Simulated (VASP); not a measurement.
# Ga16As16H (a cell with a defect) in VASP: single point with PBE

Aim: the single point of Ga16As16H (a cell with a defect) with PBE.

Program: VASP 6.6.1. These are calculated values, not measurements. Logs are shortened: lines on timing, memory, paths and dates and some standing lists are left out, and cuts for length are marked.

**1. The cell of the first run**

The cell holds a defect, 33 atoms: a = 9.812 Å, b = 9.812 Å, c = 9.812 Å, α = 109.47°, β = 109.47°, γ = 109.47°.

**2. Single point, PBE**

File INCAR:

```
SYSTEM = Ga16As16H
PREC = Accurate
ENCUT = 400
EDIFF = 1E-6
ISMEAR = -1
SIGMA = 0.01
LREAL = Auto
LASPH = .TRUE.
NELM = 120
ALGO = Normal
ISIF = 2
LWAVE = .FALSE.
LCHARG = .TRUE.
GGA = PE
LELF = .TRUE.
LVHAR = .TRUE.
NELECT = 288.0
NBANDS = 166
GGA_COMPAT = .FALSE.
```

File KPOINTS:

```
Automatic mesh
0
G
  1 1 1
  0 0 0
```

File POSCAR:

```
Ga16As16H
1.0
   -5.6649742000      5.6649742000     -5.6649742000
    5.6649742000      5.6649742000      5.6649742000
    5.6649742000     -5.6649742000     -5.6649742000
Ga As H
16 16 1
Direct
    0.0111726016      0.0046893417      0.0107583014
   -0.0078589060      0.2451706664      0.7417897861
    0.0166547978      0.4945009282      0.5022947854
   -0.0079203362      0.7445697634      0.2411855644
    0.2421484108     -0.0051455662      0.7416109680
    0.2556542093      0.2431414427      0.5084138777
    0.2242295296      0.4946477073      0.2237588302
    0.2418334050      0.7447456689     -0.0085961557
    0.5009690953     -0.0164451764      0.5004293753
    0.5090734570      0.2431533581      0.2548727406
    0.5026623952      0.4946015465      0.0162531190
    0.5070806854      0.7464079889      0.7602145831
    0.7421869635     -0.0052435367      0.2416605004
    0.7425333905      0.2452777278     -0.0085459348
    0.7389620592      0.4943226396      0.7384806801
    0.7606288834      0.7463652703      0.5064605590
    0.0013458137      0.0038173166      0.7565612567
   -0.0010808522      0.2348706195      0.4920214818
   -0.0141931803      0.4949418834      0.2427347330
   -0.0081692340      0.7440159216     -0.0087720611
    0.2482604422     -0.0144083622      0.4919069181
    0.2768841383      0.2803785938      0.2763218233
    0.2430327926      0.4949838960     -0.0147904469
    0.2583233301      0.7544048480      0.7515102187
    0.4924852085     -0.0142575230      0.2477411989
    0.4927502582      0.2350036298     -0.0018559661
    0.4995351965      0.4946949273      0.7639243970
    0.4909928804      0.7078565336      0.4908377164
    0.7571248074      0.0040064613      0.0010160682
    0.7421284461      0.2445696928      0.7414165275
    0.7644610279      0.4947575931      0.4991217789
    0.7522943353      0.7543740446      0.2578505124
    0.4395306867      0.4938643851      0.4391245065
```

Potentials or basis: VASP PAW PBE potentials, release 64 (Ga_d, As, H).

Launch:

```bash
$ cat potpaw_PBE.64/Ga_d/POTCAR potpaw_PBE.64/As/POTCAR potpaw_PBE.64/H/POTCAR > POTCAR
$ mpirun -np 1 vasp_gam > vasp.out
```

OUTCAR:

```text
SYSTEM = Ga16As16H
   PREC = Accurate
   ENCUT = 400
   EDIFF = 1E-6
   ISMEAR = -1
   LREAL = Auto
   LASPH = .TRUE.
   NELM = 120
   ISIF = 2
   GGA = PE
   NELECT = 288.0

 ion  position               nearest neighbor table
   1  0.011  0.005  0.011-  20 2.44  29 2.46  17 2.46  22 2.64
   2  0.992  0.245  0.742-  23 2.43  18 2.44  17 2.45  30 2.45
   3  0.017  0.495  0.502-  24 2.46  18 2.46  19 2.46  31 2.47
   4  0.992  0.745  0.241-  19 2.43  32 2.44  21 2.45  20 2.45
   5  0.242  0.995  0.742-  21 2.44  17 2.44  26 2.45  24 2.45
   6  0.256  0.243  0.508-  18 2.44  21 2.45  27 2.46  22 2.49
[... 13 lines left out ...]
  20  0.992  0.744  0.991-   1 2.44   4 2.45   8 2.45  15 2.47
  21  0.248  0.986  0.492-   5 2.44   4 2.45   6 2.45   9 2.46
  22  0.277  0.280  0.276-  33 1.82   6 2.49  10 2.49   7 2.49   1 2.64
  23  0.243  0.495  0.985-   7 2.41   2 2.43   8 2.44  11 2.46
  24  0.258  0.754  0.752-  12 2.44   8 2.44   5 2.45   3 2.46
  25  0.492  0.986  0.248-  13 2.44   8 2.45  10 2.45   9 2.46
  26  0.493  0.235  0.998-  10 2.44  14 2.44   5 2.45  11 2.46
  27  0.500  0.495  0.764-  15 2.44   6 2.46  12 2.46  11 2.47
  28  0.491  0.708  0.491-  33 1.83  12 2.48  16 2.49   7 2.49   9 2.64
  29  0.757  0.004  0.001-  13 2.44  14 2.45  12 2.45   1 2.46
  30  0.742  0.245  0.741-   9 2.44  14 2.45   2 2.45  15 2.47
  31  0.764  0.495  0.499-  15 2.44  10 2.46  16 2.46   3 2.47
  32  0.752  0.754  0.258-  16 2.44   4 2.44  13 2.45  11 2.46
  33  0.440  0.494  0.439-  22 1.82  28 1.83

  LATTYP: Found a body centered cubic cell.
 ALAT       =    11.3299484000

  Lattice vectors:

 A1 = (  -5.6649742000,   5.6649742000,  -5.6649742000)
 A2 = (   5.6649742000,   5.6649742000,   5.6649742000)
 A3 = (   5.6649742000,  -5.6649742000,  -5.6649742000)

Analysis of symmetry for initial positions (statically):
=====================================================================
 Subroutine PRICEL returns:
 Original cell was already a primitive cell.

 Routine SETGRP: Setting up the symmetry group for a
 body centered cubic supercell.

 Subroutine GETGRP returns: Found  1 space group operations
 (whereof  1 operations were pure point group operations)
 out of a pool of 48 trial point group operations.

The static configuration has the point symmetry C_1 .

Analysis of symmetry for dynamics (positions and initial velocities):
=====================================================================
 Subroutine PRICEL returns:
 Original cell was already a primitive cell.

 Routine SETGRP: Setting up the symmetry group for a
[... 144 lines left out ...]
   EDIFF  = 0.1E-05   stopping-criterion for ELM
   LREAL  =      T    real-space projection
   EDIFFG = 0.1E-04   stopping-criterion for IOM
   NSW    =      0    number of steps for IOM
[... 5 lines left out ...]
   TEBEG  =    0.0;   TEEND  =   0.0 temperature during run
   PSTRESS=    0.0 pullay stress
   NELECT =     288.0000    total number of electrons
   NUPDOWN=      -1.0000    fix difference up-down
   EMIN   =  10.00;   EMAX   =-10.00  energy-range for DOS
   EFERMI =   0.00;   METHOD = LEGACY
   ISMEAR =    -1;   SIGMA  =   0.01  broadening in eV -4-tet -1-fermi 0-gaus
   EFERMI_NEDOS =   21; number of points for ismear=-14 and -15
   IALGO  =     38    algorithm
   IMIX   =      4    mixing-type and parameters
     AMIX     =   0.40;   BMIX     =  1.00
     AMIX_MAG =   1.60;   BMIX_MAG =  1.00
  volume/ion in A,a.u.               =      22.04       148.71
  Fermi-wavevector in a.u.,A,eV,Ry     =   1.202230  2.271886 19.665290  1.445358
  Thomas-Fermi vector in A             =   2.338018
   LORBIT       =      0    0 simple, 1 ext, 2 COOP (PROOUT), +10 PAW based schemes
   GGA     = PE    functional components
   LHFCALC =     F    Hartree Fock is set to
   AEXX    =    0.0000 exact exchange contribution
   IVDW    =     0    specifies the selected vdW correction
   LEPSILON=     F    determine dielectric tensor
   LRPA    =     F    only Hartree local field effects (RPA)
 non-spin polarized calculation
  energy-cutoff  :      400.00
  volume of cell :      727.20
 maximum number of plane-waves:      6558
 NGX is ok and might be reduce to    64
   NGX = 31   NGY = 31   NGZ = 31

 number of electron     288.0000002 magnetization

 Free energy of the ion-electron system (eV)
  ---------------------------------------------------
  ext. energy  EPLUGINS =         0.00000000
  ---------------------------------------------------
  free energy    TOTEN  =      -133.18649584 eV

  energy without entropy =     -133.18649577  energy(sigma->0) =     -133.18649580

 E-fermi :   4.1461     XC(G=0):  -9.5411

 val. band max:        3.9851507956   @ k =   0.0000   0.0000   0.0000
 cond. band min:       4.3070394441   @ k =   0.0000   0.0000   0.0000
 fundamental gap:      0.3218886485
 Fermi energy:         4.1460977229

 k-point     1 :       0.0000    0.0000    0.0000
  band No.  band energies     occupation
      1     -11.0521      2.00000
      2     -11.0500      2.00000
      3     -11.0411      2.00000
      4     -11.0264      2.00000
      5     -11.0250      2.00000
      6     -11.0239      2.00000
[... 148 lines left out ...]
    155       6.5005      0.00000
    156       6.5927      0.00000
 [bands above 156 left out]

------------------------ aborting loop because EDIFF is reached ----------------------------------------

  FORCE on cell =-STRESS in cart. coord.  units (eV):
  Direction    XX          YY          ZZ          XY          YZ          ZX
  --------------------------------------------------------------------------------------
  -------------------------------------------------------------------------------------
  Total        6.9390513      6.9428075      4.1154816     -0.9192988     -0.0181873     -0.0511930
  in kB       15.2882185     15.2964943      9.0672888     -2.0254125     -0.0400705     -0.1127891
  external PRESSURE =      13.2173338 kB  Pullay stress =       0.0000000 kB

 VOLUME and BASIS-vectors are now :
 -----------------------------------------------------------------------------
  energy-cutoff  :      400.00
  volume of cell :      727.20
      direct lattice vectors                 reciprocal lattice vectors
    -5.664974200  5.664974200 -5.664974200     0.000000000  0.088261655 -0.088261655
     5.664974200  5.664974200  5.664974200     0.088261655  0.088261655  0.000000000
     5.664974200 -5.664974200 -5.664974200     0.088261655  0.000000000 -0.088261655

 POSITION                                       TOTAL-FORCE (eV/Angst)
 -----------------------------------------------------------------------------------
      0.02422      0.02891     -0.09767        -0.003616      0.000082     -0.001827
     -0.02935      2.80712     -8.43379        -0.005473     -0.007700      0.008787
      5.55247      0.05020     -0.13850         0.000859      0.003527     -0.020909
     -0.03583      8.47176     -2.76845         0.005158      0.003576      0.004088
      8.46527      2.80638      0.06285         0.001176     -0.004613     -0.003991
      2.80927     -0.05449     -2.95104        -0.003890      0.002621      0.011681
[... 25 lines left out ...]
      1.47250      7.07452     -1.44894         0.014642     -0.004105      0.008355
      2.79543      2.80003     -2.17983         0.006273      0.009448     -0.014525
 -----------------------------------------------------------------------------------
    total drift:                                0.007410      0.006017      0.007899

  FREE ENERGIE OF THE ION-ELECTRON SYSTEM (eV)
  ---------------------------------------------------
  free  energy   TOTEN  =      -133.1864958362 eV

  energy  without entropy=     -133.1864957662  energy(sigma->0) =     -133.18649580
```

OSZICAR:

```text
N       E                     dE             d eps       ncg     rms          rms(c)
DAV:   1     0.426028721784E+04    0.42603E+04   -0.10689E+05   362   0.247E+03
DAV:   2     0.103099152512E+04   -0.32293E+04   -0.31354E+04   332   0.734E+02
DAV:   3    -0.320968744744E+01   -0.10342E+04   -0.98134E+03   424   0.244E+02
DAV:   4    -0.128565982935E+03   -0.12536E+03   -0.12109E+03   400   0.833E+01
DAV:   5    -0.135772097329E+03   -0.72061E+01   -0.71204E+01   416   0.224E+01    0.120E+01
DAV:   6    -0.133456681267E+03    0.23154E+01   -0.70912E+00   472   0.150E+01    0.671E+00
DAV:   7    -0.133150166941E+03    0.30651E+00   -0.36998E+00   376   0.682E+00    0.228E+00
DAV:   8    -0.133159026773E+03   -0.88598E-02   -0.62398E-01   360   0.811E+00    0.804E-01
DAV:   9    -0.133181759134E+03   -0.22732E-01   -0.19355E-01   416   0.287E+00    0.262E-01
DAV:  10    -0.133183418055E+03   -0.16589E-02   -0.42455E-02   400   0.173E+00    0.142E-01
DAV:  11    -0.133185532523E+03   -0.21145E-02   -0.12311E-02   408   0.103E+00    0.859E-02
DAV:  12    -0.133186265887E+03   -0.73336E-03   -0.48531E-03   368   0.652E-01    0.307E-02
DAV:  13    -0.133186452424E+03   -0.18654E-03   -0.15877E-03   416   0.226E-01    0.253E-02
DAV:  14    -0.133186473223E+03   -0.20799E-04   -0.47825E-04   392   0.192E-01    0.113E-02
DAV:  15    -0.133186490126E+03   -0.16903E-04   -0.15743E-04   512   0.848E-02    0.544E-03
DAV:  16    -0.133186494968E+03   -0.48426E-05   -0.54318E-05   384   0.441E-02    0.351E-03
DAV:  17    -0.133186495836E+03   -0.86793E-06   -0.82765E-06   272   0.302E-02
   1 F= -.13318650E+03 E0= -.13318650E+03  d E =-.700183E-07
```

It took 3.7 min on 1 thread of Intel Xeon 8481C, shared host; peak memory 0.59 GiB.

What came out:

```
Free energy   : -133.1865 eV
Largest force : 0.039 eV/Å
```

Forces in eV/Å, atoms in the order of the input:
```
Ga  -0.004  0.000 -0.002
Ga  -0.005 -0.008  0.009
Ga   0.001  0.004 -0.021
Ga   0.005  0.004  0.004
Ga   0.001 -0.005 -0.004
Ga  -0.004  0.003  0.012
Ga  -0.004 -0.004  0.003
Ga   0.004  0.006  0.004
Ga   0.008  0.010  0.002
Ga   0.012 -0.002  0.017
Ga  -0.001  0.007 -0.020
Ga   0.007 -0.002  0.006
Ga   0.000 -0.003 -0.003
Ga  -0.003 -0.003  0.006
Ga   0.004  0.002 -0.010
Ga   0.007 -0.010  0.014
As   0.020  0.002 -0.012
As  -0.003 -0.006  0.006
As  -0.015  0.004  0.010
As  -0.005 -0.007 -0.007
As  -0.008  0.004  0.007
As  -0.035 -0.018  0.004
As   0.009 -0.013 -0.001
As   0.002  0.009 -0.001
As  -0.004 -0.015  0.003
As   0.004 -0.014  0.011
As  -0.002 -0.003 -0.004
As   0.000  0.037 -0.011
As  -0.009  0.013 -0.008
As   0.006  0.010 -0.008
As  -0.008 -0.006  0.001
As   0.015 -0.004  0.008
H    0.006  0.009 -0.015
```

Caveat: the k points lie up to 0.78 Å⁻¹ apart; the cell carries a net charge on a neutralising background, which shifts energy and pressure; the cell is charged against a uniform background, so pressure and absolute levels hang on convention.
